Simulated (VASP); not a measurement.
# BAs (F-43m) in VASP: a series of runs, part 2 of 3

VASP 6.6.1.

### Step 3. Single point, PBE

INCAR reads:

```
PREC = Accurate
ENCUT = 500
EDIFF = 1E-6
ISMEAR = 0
SIGMA = 0.01
LREAL = F
LASPH = T
NELM = 120
ALGO = Normal
ISIF = 2
LWAVE = F
LCHARG = F
GGA = PE
NBANDS = 11
GGA_COMPAT = F
```

KPOINTS reads:

```
regular mesh
0
Gamma
  8 8 8
```

POSCAR reads:

```
BAs
1.0
    0.0000000000      2.3918698977      2.3918698977
    2.3918698977      0.0000000000      2.3918698977
    2.3918698977      2.3918698977      0.0000000000
B As
1 1
Direct
    0.0000000000      0.0000000000      0.0000000000
    0.2500000000      0.2500000000      0.2500000000
```

Potentials or basis: VASP PAW PBE potentials, release 64 (B, As).

Command:

```
cat potpaw_PBE.64/B/POTCAR potpaw_PBE.64/As/POTCAR > POTCAR
mpirun -np 1 vasp_std > vasp.out
```

OUTCAR:

```text
PREC = Accurate
   ENCUT = 500
   EDIFF = 1E-6
   ISMEAR = 0
   LREAL = F
   LASPH = T
   NELM = 120
   ISIF = 2
   GGA = PE

 ion  position               nearest neighbor table
   1  0.000  0.000  0.000-   2 2.07   2 2.07   2 2.07   2 2.07
   2  0.250  0.250  0.250-   1 2.07   1 2.07   1 2.07   1 2.07

  LATTYP: Found a face centered cubic cell.
 ALAT       =     4.7837397954

  Lattice vectors:

 A1 = (   0.0000000000,   2.3918698977,   2.3918698977)
 A2 = (   2.3918698977,   0.0000000000,   2.3918698977)
 A3 = (   2.3918698977,   2.3918698977,   0.0000000000)

Analysis of symmetry for initial positions (statically):
=====================================================================
 Subroutine PRICEL returns:
 Original cell was already a primitive cell.

 Routine SETGRP: Setting up the symmetry group for a
 face centered cubic supercell.

 Subroutine GETGRP returns: Found 24 space group operations
 (whereof 24 operations were pure point group operations)
 out of a pool of 48 trial point group operations.

The static configuration has the point symmetry T_d .

Analysis of symmetry for dynamics (positions and initial velocities):
=====================================================================
 Subroutine PRICEL returns:
 Original cell was already a primitive cell.

 Routine SETGRP: Setting up the symmetry group for a
 face centered cubic supercell.

 Subroutine GETGRP returns: Found 24 space group operations
 (whereof 24 operations were pure point group operations)
 out of a pool of 48 trial point group operations.

The dynamic configuration has the point symmetry T_d .

 Subroutine INISYM returns: Found 24 space group operations
 (whereof 24 operations are pure point group operations),
 and found     1 'primitive' translations

----------------------------------------------------------------------------------------

                                     Primitive cell

  volume of cell :      27.3680

  direct lattice vectors                    reciprocal lattice vectors
     0.000000000  2.391869898  2.391869898    -0.209041470  0.209041470  0.209041470
     2.391869898  0.000000000  2.391869898     0.209041470 -0.209041470  0.209041470
     2.391869898  2.391869898  0.000000000     0.209041470  0.209041470 -0.209041470

  length of vectors
     3.382614849  3.382614849  3.382614849     0.362070447  0.362070447  0.362070447

  position of ions in fractional coordinates (direct lattice)
     0.000000000  0.000000000  0.000000000
     0.250000000  0.250000000  0.250000000

  ion indices of the primitive-cell ions
   primitive index   ion index
                 1           1
                 2           2

----------------------------------------------------------------------------------------

 KPOINTS: regular mesh

Automatic generation of k-mesh.
 Grid dimensions read from file:
 generate k-points for:    8    8    8

 Generating k-lattice:

  Cartesian coordinates                     Fractional coordinates (reciprocal lattice)
    -0.026130184  0.026130184  0.026130184     0.125000000  0.000000000  0.000000000
     0.026130184 -0.026130184  0.026130184     0.000000000  0.125000000  0.000000000
     0.026130184  0.026130184 -0.026130184     0.000000000  0.000000000  0.125000000

  Length of vectors
     0.045258806  0.045258806  0.045258806

  Shift w.r.t. Gamma in fractional coordinates (k-lattice)
     0.000000000  0.000000000  0.000000000

 Subroutine IBZKPT returns following result:
 ===========================================

 Found     29 irreducible k-points:

 Following reciprocal coordinates:
            Coordinates               Weight
  0.000000  0.000000  0.000000      1.000000
  0.125000  0.000000  0.000000      8.000000
  0.250000  0.000000  0.000000      8.000000
  0.375000  0.000000  0.000000      8.000000
  0.500000  0.000000  0.000000      4.000000
  0.125000  0.125000  0.000000      6.000000
[... 16 lines left out ...]
  0.500000  0.250000  0.125000     48.000000
 -0.375000  0.250000  0.125000     24.000000
 [... further k-points ...]
   k-points           NKPTS =     29   k-points in BZ     NKDIM =     29   number of bands    NBANDS=     11
   number of dos      NEDOS =    301   number of ions     NIONS =      2
   total plane-waves  NPLWV =  21952
   dimension x,y,z NGX =    28 NGY =   28 NGZ =   28
   dimension x,y,z NGXF=    56 NGYF=   56 NGZF=   56
   ions per type =               1   1
   NGX,Y,Z   is equivalent  to a cutoff of  13.76, 13.76, 13.76 a.u.
   NGXF,Y,Z  is equivalent  to a cutoff of  27.52, 27.52, 27.52 a.u.
 SYSTEM =  unknown system
   PREC   = accura    normal or accurate (medium, high low for compatibility)
   ISTART =      0    job   : 0-new  1-cont  2-samecut
   ICHARG =      2    charge: 1-file 2-atom 10-const
   ISPIN  =      1    spin polarized calculation?
   LNONCOLLINEAR =      F non collinear calculations
   LSORBIT =      F    spin-orbit coupling
   LASPH  =      T    aspherical Exc in radial PAW
   ENCUT  =  500.0 eV  36.75 Ry    6.06 a.u.   6.17  6.17  6.17*2*pi/ulx,y,z
   NELM   =    120;   NELMIN=  2; NELMDL= -5     # of ELM steps
   EDIFF  = 0.1E-05   stopping-criterion for ELM
   LREAL  =      F    real-space projection
   EDIFFG = 0.1E-04   stopping-criterion for IOM
   NSW    =      0    number of steps for IOM
   IBRION =     -1    ionic relax: 0-MD 1-quasi-New 2-CG
   NFREE  =      0    steps in history (QN), initial steepest desc. (CG)
   ISIF   =      2    stress and relaxation
   ISYM   =      2    0-nonsym 1-usesym 2-fastsym
   POTIM  = 0.5000    time-step for ionic-motion
   TEBEG  =    0.0;   TEEND  =   0.0 temperature during run
   PSTRESS=    0.0 pullay stress
   NELECT =       8.0000    total number of electrons
   NUPDOWN=      -1.0000    fix difference up-down
   EMIN   =  10.00;   EMAX   =-10.00  energy-range for DOS
   EFERMI =   0.00;   METHOD = LEGACY
   ISMEAR =     0;   SIGMA  =   0.01  broadening in eV -4-tet -1-fermi 0-gaus
   EFERMI_NEDOS =   21; number of points for ismear=-14 and -15
   IALGO  =     38    algorithm
   IMIX   =      4    mixing-type and parameters
     AMIX     =   0.40;   BMIX     =  1.00
     AMIX_MAG =   1.60;   BMIX_MAG =  1.00
  volume/ion in A,a.u.               =      13.68        92.34
  Fermi-wavevector in a.u.,A,eV,Ry     =   1.086486  2.053160 16.061008  1.180451
  Thomas-Fermi vector in A             =   2.222623
   LORBIT       =      0    0 simple, 1 ext, 2 COOP (PROOUT), +10 PAW based schemes
   GGA     = PE    functional components
   LHFCALC =     F    Hartree Fock is set to
   AEXX    =    0.0000 exact exchange contribution
   IVDW    =     0    specifies the selected vdW correction
   LEPSILON=     F    determine dielectric tensor
   LRPA    =     F    only Hartree local field effects (RPA)
 non-spin polarized calculation
 Gauss-broadening in eV      SIGMA  =   0.01
  energy-cutoff  :      500.00
  volume of cell :       27.37
 maximum number of plane-waves:       725
 NGX is ok and might be reduce to    28
   NGX = 13   NGY = 13   NGZ = 13

 number of electron       8.0000000 magnetization

 Free energy of the ion-electron system (eV)
  ---------------------------------------------------
  ext. energy  EPLUGINS =         0.00000000
  ---------------------------------------------------
  free energy    TOTEN  =       -11.40623335 eV

  energy without entropy =      -11.40623335  energy(sigma->0) =      -11.40623335

 E-fermi :   6.1316     XC(G=0): -10.5655

 val. band max:        6.0806261756   @ k =   0.0000   0.0000   0.0000
 cond. band min:       7.2735245149   @ k =   0.3750   0.3750   0.0000
 fundamental gap:      1.1928983393
 Fermi energy:         6.1315676513

 k-point     1 :       0.0000    0.0000    0.0000
  band No.  band energies     occupation
      1      -9.2823      2.00000
      2       6.0806      2.00000
      3       6.0806      2.00000
      4       6.0806      2.00000
      5       9.3514      0.00000
      6       9.3514      0.00000
      7       9.3514      0.00000
      8      10.7138      0.00000
      9      15.6427      0.00000
     10      19.0134      0.00000
     11      19.0134      0.00000
[... 309 lines left out ...]
 k-point    24 :      -0.3750    0.2500    0.1250
  band No.  band energies     occupation
      1      -5.8549      2.00000
      2      -2.1835      2.00000
      3       1.5358      2.00000
      4       3.0213      2.00000
      5      10.0399      0.00000
      6      10.8312      0.00000
      7      13.5155      0.00000
      8      15.0802      0.00000
      9      16.4190      0.00000
     10      20.2400      0.00000
     11      21.2958      0.00000

 [... further k-points ...]
[... 5 lines left out ...]
  --------------------------------------------------------------------------------------
  -------------------------------------------------------------------------------------
  Total        0.4810883      0.4810883      0.4810883      0.0000000      0.0000000     -0.0000000
  in kB       28.1638926     28.1638926     28.1638926      0.0000000      0.0000000     -0.0000000
  external PRESSURE =      28.1638926 kB  Pullay stress =       0.0000000 kB

 VOLUME and BASIS-vectors are now :
 -----------------------------------------------------------------------------
  energy-cutoff  :      500.00
  volume of cell :       27.37
      direct lattice vectors                 reciprocal lattice vectors
     0.000000000  2.391869898  2.391869898    -0.209041470  0.209041470  0.209041470
     2.391869898  0.000000000  2.391869898     0.209041470 -0.209041470  0.209041470
     2.391869898  2.391869898  0.000000000     0.209041470  0.209041470 -0.209041470

 POSITION                                       TOTAL-FORCE (eV/Angst)
 -----------------------------------------------------------------------------------
      0.00000      0.00000      0.00000         0.000000      0.000000      0.000000
      1.19593      1.19593      1.19593        -0.000000     -0.000000     -0.000000
 -----------------------------------------------------------------------------------
    total drift:                               -0.000000     -0.000000     -0.000000

  FREE ENERGIE OF THE ION-ELECTRON SYSTEM (eV)
  ---------------------------------------------------
  free  energy   TOTEN  =       -11.4062333489 eV

  energy  without entropy=      -11.4062333489  energy(sigma->0) =      -11.40623335
```

OSZICAR:

```text
N       E                     dE             d eps       ncg     rms          rms(c)
DAV:   1     0.100935262020E+02    0.10094E+02   -0.35734E+03   638   0.614E+02
DAV:   2    -0.114716421785E+02   -0.21565E+02   -0.20733E+02   878   0.100E+02
DAV:   3    -0.120367516813E+02   -0.56511E+00   -0.56441E+00   805   0.152E+01
DAV:   4    -0.120380387319E+02   -0.12871E-02   -0.12870E-02   701   0.845E-01
DAV:   5    -0.120380408213E+02   -0.20894E-05   -0.20894E-05   763   0.353E-02    0.490E+00
DAV:   6    -0.114710917088E+02    0.56695E+00   -0.15695E+00   683   0.508E+00    0.238E+00
DAV:   7    -0.114125099768E+02    0.58582E-01   -0.19034E-01   743   0.214E+00    0.981E-01
DAV:   8    -0.114057692354E+02    0.67407E-02   -0.20290E-02   704   0.807E-01    0.982E-02
DAV:   9    -0.114060698391E+02   -0.30060E-03   -0.77527E-04   734   0.160E-01    0.586E-02
DAV:  10    -0.114062271875E+02   -0.15735E-03   -0.19352E-04   670   0.847E-02    0.122E-02
DAV:  11    -0.114062331894E+02   -0.60019E-05   -0.54534E-06   771   0.156E-02    0.105E-02
DAV:  12    -0.114062333489E+02   -0.15954E-06   -0.27689E-06   671   0.905E-03
   1 F= -.11406233E+02 E0= -.11406233E+02  d E =-.177491E-15
```

Wall time 7.1 s (1 thread of Intel Xeon Platinum 8375C at 2.90GHz (Ice Lake), shared host); peak memory 0.15 GiB.

Results:

```
Free energy            : -11.4062 eV
Pressure               : 2.8 GPa
Band gap on the k mesh : 1.19 eV, indirect (least direct gap 3.27 eV)
```

A k mesh can miss the band edges.

(Part 2 of 3 ends here.)
